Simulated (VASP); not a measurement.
# AlNi (P4/mmm) in VASP: a series of runs, part 2 of 2

VASP 6.6.1. The steps go on from the part before.

**3. Single point, PBE**

This run uses another cell than the first one, of 12.23 Å³/atom.

Input file INCAR:

```
PREC     = Accurate       # precision mode
ENCUT    = 520            # plane-wave cutoff, eV
EDIFF    = 1E-6           # SCF threshold, eV
ISMEAR   = 0              # smearing method
SIGMA    = 0.15           # smearing width, eV
LREAL    = F              # projectors in reciprocal space
LASPH    = T              # aspherical terms in the spheres
NELM     = 100            # most SCF steps
ALGO     = Fast           # electronic algorithm
ISIF     = 2              # what is computed and relaxed
LWAVE    = F              # write WAVECAR
LCHARG   = F              # write CHGCAR
GGA      = PE             # functional
NBANDS   = 14             # bands
```

Input file KPOINTS:

```
Automatic mesh
0
Gamma
  16 16 16
```

Input file POSCAR:

```
AlNi
1.0
    2.1107312062     -2.1106962774      0.0000000000
    2.1107312062      2.1106962774      0.0000000000
    0.0000000000      0.0000000000      2.7458000000
Al Ni
1 1
Direct
    0.0000000000      0.0000000000      0.0000000000
    0.5000000000      0.5000000000      0.5000000000
```

Potentials or basis: VASP PAW PBE potentials, release 64 (Al, Ni).

On the command line:

```
> cat potpaw_PBE.64/Al/POTCAR potpaw_PBE.64/Ni/POTCAR > POTCAR
> mpirun -np 1 vasp_std > vasp.out
```

OUTCAR:

```text
PREC = Accurate
   ENCUT = 520
   EDIFF = 1E-6
   ISMEAR = 0
   LREAL = F
   LASPH = T
   NELM = 100
   ISIF = 2
   GGA = PE

 ion  position               nearest neighbor table
   1  0.000  0.000  0.000-   2 2.52   2 2.52   2 2.52   2 2.52   2 2.52   2 2.52   2 2.52   2 2.52

   2  0.500  0.500  0.500-   1 2.52   1 2.52   1 2.52   1 2.52   1 2.52   1 2.52   1 2.52   1 2.52

  LATTYP: Found a base centered orthorhombic cell.
 ALAT       =     4.2213925548
 B/A-ratio  =     1.0000165485
 C/A-ratio  =     0.6504488660

  Lattice vectors:

 A1 = (  -2.1107312062,  -2.1106962774,   0.0000000000)
 A2 = (   2.1107312062,  -2.1106962774,   0.0000000000)
 A3 = (   0.0000000000,   0.0000000000,   2.7458000000)

Analysis of symmetry for initial positions (statically):
=====================================================================
 Subroutine PRICEL returns:
 Original cell was already a primitive cell.

 Routine SETGRP: Setting up the symmetry group for a
 base centered orthorhombic supercell.

 Subroutine GETGRP returns: Found  8 space group operations
 (whereof  8 operations were pure point group operations)
 out of a pool of  8 trial point group operations.

The static configuration has the point symmetry D_2h.

Analysis of symmetry for dynamics (positions and initial velocities):
=====================================================================
 Subroutine PRICEL returns:
 Original cell was already a primitive cell.

 Routine SETGRP: Setting up the symmetry group for a
 base centered orthorhombic supercell.

 Subroutine GETGRP returns: Found  8 space group operations
 (whereof  8 operations were pure point group operations)
 out of a pool of  8 trial point group operations.

The dynamic configuration has the point symmetry D_2h.

 Subroutine INISYM returns: Found  8 space group operations
 (whereof  8 operations are pure point group operations),
 and found     1 'primitive' translations
[... 118 lines left out ...]
  Thomas-Fermi vector in A             =   2.455400
   LORBIT       =      0    0 simple, 1 ext, 2 COOP (PROOUT), +10 PAW based schemes
   GGA     = PE    functional components
   LHFCALC =     F    Hartree Fock is set to
   AEXX    =    0.0000 exact exchange contribution
   IVDW    =     0    specifies the selected vdW correction
   LEPSILON=     F    determine dielectric tensor
   LRPA    =     F    only Hartree local field effects (RPA)
 non-spin polarized calculation
 RMM-DIIS sequential band-by-band and
 Gauss-broadening in eV      SIGMA  =   0.15
  energy-cutoff  :      520.00
  volume of cell :       24.47
 maximum number of plane-waves:       691
 NGX is ok and might be reduce to    24

 number of electron      13.0000005 magnetization

 Free energy of the ion-electron system (eV)
  ---------------------------------------------------
  ext. energy  EPLUGINS =         0.00000000
  ---------------------------------------------------
  free energy    TOTEN  =       -10.51204056 eV

  energy without entropy =      -10.50184583  energy(sigma->0) =      -10.50694319

 E-fermi :   9.7352     XC(G=0): -11.9385

 val. band max:        9.7320739245   @ k =   0.4375   0.2500   0.3750
 cond. band min:       9.7384729515   @ k =  -0.3125   0.3125   0.0625
 fundamental gap:      0.0063990270
 Fermi energy:         9.7352249537

 k-point     1 :       0.0000    0.0000    0.0000
  band No.  band energies     occupation
      1      -1.2508      2.00000
      2       6.5725      2.00000
      3       6.6057      2.00000
      4       8.0855      2.00000
      5       8.3191      2.00000
      6       8.3192      2.00000
      7      14.1752      0.00000
      8      14.1753      0.00000
      9      17.2094      0.00000
     10      17.4253      0.00000
     11      17.7584      0.00000
     12      23.4383      0.00000
     13      29.1398      0.00000
     14      31.1689      0.00000
[... 377 lines left out ...]
      1      -1.1169      2.00000
      2       6.5660      2.00000
      3       6.6161      2.00000
      4       8.0197      2.00000
      5       8.2982      2.00000
      6       8.3053      2.00000
      7      13.5324      0.00000
      8      13.6953      0.00000
      9      17.3719      0.00000
     10      18.2575      0.00000
     11      18.2877      0.00000
     12      23.7298      0.00000
     13      27.3499      0.00000
     14      30.4669      0.00000

 [... further k-points ...]
[... 5 lines left out ...]
  --------------------------------------------------------------------------------------
  -------------------------------------------------------------------------------------
  Total       -0.5696143     -0.5690567      0.5832160     -0.0000000      0.0000000      0.0000000
  in kB      -37.3021537    -37.2656402     38.1928829     -0.0000000      0.0000000      0.0000000
  external PRESSURE =     -12.1249703 kB  Pullay stress =       0.0000000 kB

 VOLUME and BASIS-vectors are now :
 -----------------------------------------------------------------------------
  energy-cutoff  :      520.00
  volume of cell :       24.47
      direct lattice vectors                 reciprocal lattice vectors
     2.110731206 -2.110696277  0.000000000     0.236884734 -0.236888654  0.000000000
     2.110731206  2.110696277  0.000000000     0.236884734  0.236888654  0.000000000
     0.000000000  0.000000000  2.745800000     0.000000000  0.000000000  0.364192585

 POSITION                                       TOTAL-FORCE (eV/Angst)
 -----------------------------------------------------------------------------------
      0.00000      0.00000      0.00000        -0.000000      0.000000      0.000000
      2.11073      0.00000      1.37290         0.000000     -0.000000      0.000000
 -----------------------------------------------------------------------------------
    total drift:                                0.000000     -0.000000     -0.000000

  FREE ENERGIE OF THE ION-ELECTRON SYSTEM (eV)
  ---------------------------------------------------
  free  energy   TOTEN  =       -10.5120405584 eV

  energy  without entropy=      -10.5018458310  energy(sigma->0) =      -10.50694319
```

OSZICAR:

```text
N       E                     dE             d eps       ncg     rms          rms(c)
DAV:   1     0.401691064174E+02    0.40169E+02   -0.53569E+03 18688   0.963E+02
DAV:   2    -0.102342341948E+02   -0.50403E+02   -0.45489E+02 19770   0.178E+02
DAV:   3    -0.119329296035E+02   -0.16987E+01   -0.16831E+01 23286   0.363E+01
DAV:   4    -0.119555780561E+02   -0.22648E-01   -0.22642E-01 21770   0.383E+00
DAV:   5    -0.119562672760E+02   -0.68922E-03   -0.68921E-03 23872   0.724E-01    0.119E+01
RMM:   6    -0.141039269166E+02   -0.21477E+01   -0.14668E+01 22333   0.477E+01    0.174E+01
RMM:   7    -0.105300097562E+02    0.35739E+01   -0.41315E+00 20548   0.248E+01    0.105E+00
RMM:   8    -0.105214533815E+02    0.85564E-02   -0.95884E-02 19522   0.301E+00    0.683E-01
RMM:   9    -0.105154241183E+02    0.60293E-02   -0.26198E-02 20790   0.975E-01    0.524E-01
RMM:  10    -0.105120371048E+02    0.33870E-02   -0.68014E-03 22616   0.103E+00    0.125E-01
RMM:  11    -0.105121966330E+02   -0.15953E-03   -0.74935E-04 24727   0.328E-01    0.127E-01
RMM:  12    -0.105120309253E+02    0.16571E-03   -0.30767E-04 24956   0.190E-01    0.212E-02
RMM:  13    -0.105120386569E+02   -0.77317E-05   -0.82274E-05 25423   0.600E-02    0.129E-02
RMM:  14    -0.105120403486E+02   -0.16916E-05   -0.14926E-05 24712   0.251E-02    0.294E-03
RMM:  15    -0.105120405584E+02   -0.20981E-06   -0.13387E-06 14350   0.995E-03
   1 F= -.10512041E+02 E0= -.10506943E+02  d E =-.101947E-01
```

Run time: 81 s. Hardware: 1 thread of Intel Xeon 6975P-C (Granite Rapids), shared host; peak memory 0.33 GiB.

Results:

```
Free energy            : -10.5120 eV
Pressure               : -1.2 GPa
Band gap on the k mesh : zero (an odd number of electrons rules out a gap without spin polarisation)
```

Levels at points of the mesh, in eV from the Fermi level:
| k point | band 4 | band 5 | band 6 | band 7 | band 8 | band 9 | band 10 | band 11 |
| --- | --- | --- | --- | --- | --- | --- | --- | --- |
| (0.00, 0.00, 0.00) | -1.65 | -1.42 | -1.42 | 4.44 | 4.44 | 7.47 | 7.69 | 8.02 |
| (0.50, 0.00, 0.00) | -2.34 | -1.89 | -1.35 | -0.84 | 8.03 | 8.88 | 9.59 | 11.76 |
| (0.50, 0.50, 0.00) | -3.18 | -1.79 | -1.79 | -1.11 | 0.92 | 1.87 | 13.48 | 15.81 |
| (0.00, 0.00, 0.50) | -2.34 | -2.34 | -1.51 | -0.25 | 8.30 | 9.24 | 9.24 | 10.45 |
| (0.50, 0.00, 0.50) | -2.41 | -2.18 | -2.08 | -0.97 | 1.76 | 2.58 | 11.42 | 13.95 |
| (0.50, 0.50, 0.50) | -1.06 | -0.88 | 2.00 | 2.00 | 2.15 | 3.52 | 3.75 | 4.63 |

Caveat: the stress differs along the axes, from -4 to 4 GPa.
